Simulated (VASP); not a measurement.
# GaSb (F-43m) in VASP: single point with PBE

Aim: the single point of GaSb with PBE.

Program: VASP 6.6.1. These are calculated values, not measurements. Logs are shortened: lines on timing, memory, paths and dates and some standing lists are left out, and cuts for length are marked.

## (1) The cell of the first run

The structure is cubic, space group F-43m (No. 216). The conventional cell has a = 6.214 Å, b = 6.214 Å, c = 6.214 Å, α = 90.00°, β = 90.00°, γ = 90.00°. Ga (site symmetry -43m) has 4 Sb at 2.69 Å within 3.5 Å. Sb (site symmetry -43m) has 4 Ga at 2.69 Å within 3.5 Å.

## (2) Single point, PBE

Contents of POSCAR:

```
GaSb
1.0
    0.0000000000      3.1071657097      3.1071657097
    3.1071657097      0.0000000000      3.1071657097
    3.1071657097      3.1071657097      0.0000000000
Ga Sb
1 1
Direct
    0.0000000000      0.0000000000      0.0000000000
    0.2500000000      0.2500000000      0.2500000000
```

Contents of INCAR.step1:

```
SYSTEM = GaSb
ALGO     = Normal         ! electronic algorithm
EDIFF    = 1E-6           ! SCF threshold, eV
ENCUT    = 400            ! plane-wave cutoff, eV
GGA      = PE             ! functional
GGA_COMPAT= .False.      
ISIF     = 2              ! what is computed and relaxed
ISMEAR   = 0              ! smearing method
LASPH    = .True.         ! aspherical terms in the spheres
LCHARG   = .True.         ! write CHGCAR
LORBIT   = 11             ! projections on sites
LREAL    = .False.        ! projectors in reciprocal space
LWAVE    = .False.        ! write WAVECAR
NBANDS   = 16             ! bands
NEDOS    = 2001           ! points of the DOS
NELM     = 120            ! most SCF steps
PREC     = Accurate       ! precision mode
SIGMA    = 0.1            ! smearing width, eV
```

Contents of KPOINTS.step1:

```
k-points
0
Gamma
  12 12 12
  0 0 0
```

Contents of INCAR.step2:

```
SYSTEM = GaSb
ALGO     = Normal         ! electronic algorithm
EDIFF    = 1E-6           ! SCF threshold, eV
ENCUT    = 400            ! plane-wave cutoff, eV
GGA      = PE             ! functional
GGA_COMPAT= .False.      
ICHARG   = 11             ! starting density
ISIF     = 2              ! what is computed and relaxed
ISMEAR   = -5             ! smearing method
LASPH    = .True.         ! aspherical terms in the spheres
LCHARG   = .False.        ! write CHGCAR
LORBIT   = 11             ! projections on sites
LREAL    = .False.        ! projectors in reciprocal space
LWAVE    = .False.        ! write WAVECAR
NEDOS    = 2001           ! points of the DOS
NELM     = 120            ! most SCF steps
PREC     = Accurate       ! precision mode
SIGMA    = 0.1            ! smearing width, eV
```

Contents of KPOINTS.step2:

```
k-points
0
Gamma
  18 18 18
  0 0 0
```

Potentials or basis: VASP PAW PBE potentials, release 64 (Ga_d, Sb).

The run is started by

```sh
> cat potpaw_PBE.64/Ga_d/POTCAR potpaw_PBE.64/Sb/POTCAR > POTCAR
> cp INCAR.step1 INCAR
> cp KPOINTS.step1 KPOINTS
> mpirun -np 1 vasp_std > vasp.out
> cp INCAR.step2 INCAR
> cp KPOINTS.step2 KPOINTS
> mpirun -np 1 vasp_std > vasp.out
```

OUTCAR:

```text
SYSTEM = GaSb
   EDIFF = 1E-6
   ENCUT = 400
   GGA = PE
   ICHARG = 11
   ISIF = 2
   ISMEAR = -5
   LASPH = .True.
   LORBIT = 11
   LREAL = .False.
   NELM = 120
   PREC = Accurate

 ion  position               nearest neighbor table
   1  0.000  0.000  0.000-   2 2.69   2 2.69   2 2.69   2 2.69
   2  0.250  0.250  0.250-   1 2.69   1 2.69   1 2.69   1 2.69

  LATTYP: Found a face centered cubic cell.
 ALAT       =     6.2143314194

  Lattice vectors:

 A1 = (   0.0000000000,   3.1071657097,   3.1071657097)
 A2 = (   3.1071657097,   0.0000000000,   3.1071657097)
 A3 = (   3.1071657097,   3.1071657097,   0.0000000000)

Analysis of symmetry for initial positions (statically):
=====================================================================
 Subroutine PRICEL returns:
 Original cell was already a primitive cell.

 Routine SETGRP: Setting up the symmetry group for a
 face centered cubic supercell.

 Subroutine GETGRP returns: Found 24 space group operations
 (whereof 24 operations were pure point group operations)
 out of a pool of 48 trial point group operations.

The static configuration has the point symmetry T_d .

Analysis of symmetry for dynamics (positions and initial velocities):
=====================================================================
 Subroutine PRICEL returns:
 Original cell was already a primitive cell.

 Routine SETGRP: Setting up the symmetry group for a
 face centered cubic supercell.

 Subroutine GETGRP returns: Found 24 space group operations
 (whereof 24 operations were pure point group operations)
 out of a pool of 48 trial point group operations.

The dynamic configuration has the point symmetry T_d .

 Subroutine INISYM returns: Found 24 space group operations
 (whereof 24 operations are pure point group operations),
 and found     1 'primitive' translations

----------------------------------------------------------------------------------------

                                     Primitive cell

  volume of cell :      59.9961

  direct lattice vectors                    reciprocal lattice vectors
     0.000000000  3.107165710  3.107165710    -0.160918357  0.160918357  0.160918357
     3.107165710  0.000000000  3.107165710     0.160918357 -0.160918357  0.160918357
     3.107165710  3.107165710  0.000000000     0.160918357  0.160918357 -0.160918357

  length of vectors
     4.394195887  4.394195887  4.394195887     0.278718770  0.278718770  0.278718770

  position of ions in fractional coordinates (direct lattice)
     0.000000000  0.000000000  0.000000000
     0.250000000  0.250000000  0.250000000

  ion indices of the primitive-cell ions
   primitive index   ion index
                 1           1
                 2           2

----------------------------------------------------------------------------------------

 KPOINTS: k-points

Automatic generation of k-mesh.
 Grid dimensions read from file:
 generate k-points for:   18   18   18

 Generating k-lattice:

  Cartesian coordinates                     Fractional coordinates (reciprocal lattice)
    -0.008939909  0.008939909  0.008939909     0.055555556  0.000000000  0.000000000
     0.008939909 -0.008939909  0.008939909     0.000000000  0.055555556  0.000000000
     0.008939909  0.008939909 -0.008939909     0.000000000  0.000000000  0.055555556

  Length of vectors
     0.015484376  0.015484376  0.015484376

  Shift w.r.t. Gamma in fractional coordinates (k-lattice)
     0.000000000  0.000000000  0.000000000

 TETIRR: Found    806 inequivalent tetrahedra from    34992

 Subroutine IBZKPT returns following result:
 ===========================================

 Found    195 irreducible k-points:

 Following reciprocal coordinates:
            Coordinates               Weight
  0.000000  0.000000  0.000000      1.000000
  0.055556  0.000000  0.000000      8.000000
  0.111111  0.000000  0.000000      8.000000
  0.166667  0.000000  0.000000      8.000000
  0.222222  0.000000  0.000000      8.000000
  0.277778  0.000000  0.000000      8.000000
[... 16 lines left out ...]
 -0.277778  0.055556  0.000000     24.000000
 -0.222222  0.055556  0.000000     24.000000
 [... further k-points ...]
   k-points           NKPTS =    195   k-points in BZ     NKDIM =    195   number of bands    NBANDS=     13
   number of dos      NEDOS =   2001   number of ions     NIONS =      2
   total plane-waves  NPLWV =  27000
   dimension x,y,z NGX =    30 NGY =   30 NGZ =   30
   dimension x,y,z NGXF=    60 NGYF=   60 NGZF=   60
   ions per type =               1   1
   NGX,Y,Z   is equivalent  to a cutoff of  11.35, 11.35, 11.35 a.u.
   NGXF,Y,Z  is equivalent  to a cutoff of  22.70, 22.70, 22.70 a.u.
 SYSTEM =  GaSb
   PREC   = accura    normal or accurate (medium, high low for compatibility)
   ISTART =      0    job   : 0-new  1-cont  2-samecut
   ICHARG =     11    charge: 1-file 2-atom 10-const
   ISPIN  =      1    spin polarized calculation?
   LNONCOLLINEAR =      F non collinear calculations
   LSORBIT =      F    spin-orbit coupling
   LASPH  =      T    aspherical Exc in radial PAW
   ENCUT  =  400.0 eV  29.40 Ry    5.42 a.u.   7.17  7.17  7.17*2*pi/ulx,y,z
   NELM   =    120;   NELMIN=  2; NELMDL=  0     # of ELM steps
   EDIFF  = 0.1E-05   stopping-criterion for ELM
   LREAL  =      F    real-space projection
   EDIFFG = 0.1E-04   stopping-criterion for IOM
   NSW    =      0    number of steps for IOM
   IBRION =     -1    ionic relax: 0-MD 1-quasi-New 2-CG
   NFREE  =      0    steps in history (QN), initial steepest desc. (CG)
   ISIF   =      2    stress and relaxation
   ISYM   =      2    0-nonsym 1-usesym 2-fastsym
   POTIM  = 0.5000    time-step for ionic-motion
   TEBEG  =    0.0;   TEEND  =   0.0 temperature during run
   PSTRESS=    0.0 pullay stress
   NELECT =      18.0000    total number of electrons
   NUPDOWN=      -1.0000    fix difference up-down
   EMIN   =  10.00;   EMAX   =-10.00  energy-range for DOS
   EFERMI =   0.00;   METHOD = LEGACY
   ISMEAR =    -5;   SIGMA  =   0.10  broadening in eV -4-tet -1-fermi 0-gaus
   EFERMI_NEDOS =   21; number of points for ismear=-14 and -15
   IALGO  =     38    algorithm
   IMIX   =      4    mixing-type and parameters
     AMIX     =   0.40;   BMIX     =  1.00
     AMIX_MAG =   1.60;   BMIX_MAG =  1.00
  volume/ion in A,a.u.               =      30.00       202.44
  Fermi-wavevector in a.u.,A,eV,Ry     =   1.095951  2.071048 16.342083  1.201109
  Thomas-Fermi vector in A             =   2.232284
   LORBIT       =     11    0 simple, 1 ext, 2 COOP (PROOUT), +10 PAW based schemes
   GGA     = PE    functional components
   LHFCALC =     F    Hartree Fock is set to
   AEXX    =    0.0000 exact exchange contribution
   IVDW    =     0    specifies the selected vdW correction
   LEPSILON=     F    determine dielectric tensor
   LRPA    =     F    only Hartree local field effects (RPA)
 non-spin polarized calculation
 Fermi weights with tetrahedron method with Bloechl corrections
  energy-cutoff  :      400.00
  volume of cell :       60.00
 maximum number of plane-waves:      1113
 NGX is ok and might be reduce to    30

 number of electron      18.0000017 magnetization

 Free energy of the ion-electron system (eV)
  ---------------------------------------------------
  ext. energy  EPLUGINS =         0.00000000
  ---------------------------------------------------
  free energy    TOTEN  =        -7.37178411 eV

  energy without entropy =       -7.37178411  energy(sigma->0) =       -7.37178411

 E-fermi :   4.4030     XC(G=0):  -8.8862

 val. band max:        4.4022394199   @ k =   0.0000   0.0000   0.0000
 cond. band min:       4.4022397625   @ k =   0.0000   0.0000   0.0000
 fundamental gap:      0.0000003426
 Fermi energy:         4.4030214866

 k-point     1 :       0.0000    0.0000    0.0000
  band No.  band energies     occupation
      1     -10.5441      2.00000
      2     -10.5440      2.00000
      3     -10.5440      2.00000
      4     -10.5003      2.00000
      5     -10.5003      2.00000
      6      -6.7588      2.00000
      7       4.1098      2.00000
      8       4.4022      2.00000
      9       4.4022      2.00000
     10       4.4022      0.00000
     11       7.1890      0.00000
     12       7.1890      0.00000
     13       7.1890      0.00000

 k-point     2 :       0.0556    0.0000    0.0000
  band No.  band energies     occupation
      1     -10.5448      2.00000
      2     -10.5438      2.00000
      3     -10.5438      2.00000
      4     -10.5005      2.00000
      5     -10.5005      2.00000
      6      -6.7288      2.00000
      7       3.4326      2.00000
      8       4.3496      2.00000
      9       4.3496      2.00000
     10       4.9097     -0.00000
     11       7.2623      0.00000
     12       7.2623      0.00000
     13       7.2770      0.00000

 k-point     3 :       0.1111    0.0000    0.0000
  band No.  band energies     occupation
      1     -10.5467      2.00000
      2     -10.5429      2.00000
      3     -10.5429      2.00000
      4     -10.5006      2.00000
      5     -10.5006      2.00000
      6      -6.6394      2.00000
      7       2.5678      2.00000
      8       4.2117      2.00000
      9       4.2117      2.00000
     10       5.2355      0.00000
     11       7.4540      0.00000
     12       7.4540      0.00000
     13       7.6161      0.00000
[... 305 lines left out ...]
 k-point    23 :      -0.2778    0.0556    0.0000
  band No.  band energies     occupation
      1     -10.5592      2.00000
      2     -10.5379      2.00000
      3     -10.5372      2.00000
      4     -10.5013      2.00000
      5     -10.5004      2.00000
      6      -5.9449      2.00000
      7      -0.1913      2.00000
      8       3.1869      2.00000
      9       3.7094      2.00000
     10       5.2741      0.00000
     11       8.0173      0.00000
     12       8.2156      0.00000
     13       9.9835      0.00000

 k-point    24 :      -0.2222    0.0556    0.0000
  band No.  band energies     occupation
      1     -10.5555      2.00000
      2     -10.5396      2.00000
      3     -10.5386      2.00000
      4     -10.5013      2.00000
      5     -10.5004      2.00000
      6      -6.1946      2.00000
      7       0.5532      2.00000
      8       3.3519      2.00000
      9       3.8972      2.00000
     10       5.3976      0.00000
     11       7.8524      0.00000
     12       8.0837      0.00000
     13       9.2726      0.00000

 [... further k-points ...]

------------------------ aborting loop because EDIFF is reached ----------------------------------------

  FORCE on cell =-STRESS in cart. coord.  units (eV):
  Direction    XX          YY          ZZ          XY          YZ          ZX
  --------------------------------------------------------------------------------------
  -------------------------------------------------------------------------------------
  Total       -0.0728809     -0.0728809     -0.0728809     -0.0000000      0.0000000      0.0000000
  in kB       -1.9462620     -1.9462620     -1.9462620     -0.0000000      0.0000000      0.0000000
  external PRESSURE =      -1.9462620 kB  Pullay stress =       0.0000000 kB

 VOLUME and BASIS-vectors are now :
 -----------------------------------------------------------------------------
  energy-cutoff  :      400.00
  volume of cell :       60.00
      direct lattice vectors                 reciprocal lattice vectors
     0.000000000  3.107165710  3.107165710    -0.160918357  0.160918357  0.160918357
     3.107165710  0.000000000  3.107165710     0.160918357 -0.160918357  0.160918357
     3.107165710  3.107165710  0.000000000     0.160918357  0.160918357 -0.160918357

 POSITION                                       TOTAL-FORCE (eV/Angst)
 -----------------------------------------------------------------------------------
      0.00000      0.00000      0.00000        -0.000000     -0.000000     -0.000000
      1.55358      1.55358      1.55358         0.000000      0.000000      0.000000
 -----------------------------------------------------------------------------------
    total drift:                               -0.000000     -0.000000     -0.000000

  FREE ENERGIE OF THE ION-ELECTRON SYSTEM (eV)
  ---------------------------------------------------
  free  energy   TOTEN  =        -7.3717841143 eV

  energy  without entropy=       -7.3717841143  energy(sigma->0) =       -7.37178411

 total charge

# of ion       s       p       d       tot
------------------------------------------
    1        0.913   0.722   9.957  11.592
    2        1.135   1.310   0.025   2.470
--------------------------------------------------
tot          2.047   2.032   9.982  14.062
```

Run time: 2.5 min. Hardware: 1 thread of Intel Xeon 8481C, shared host; peak memory 0.25 GiB.

What came out:

| Item | Value |
| --- | --- |
| Valence electrons inside the program's atomic spheres | Ga 11.59; Sb 2.47 |

Caveat: spin-orbit coupling is left out, which moves the levels of the heavy elements.
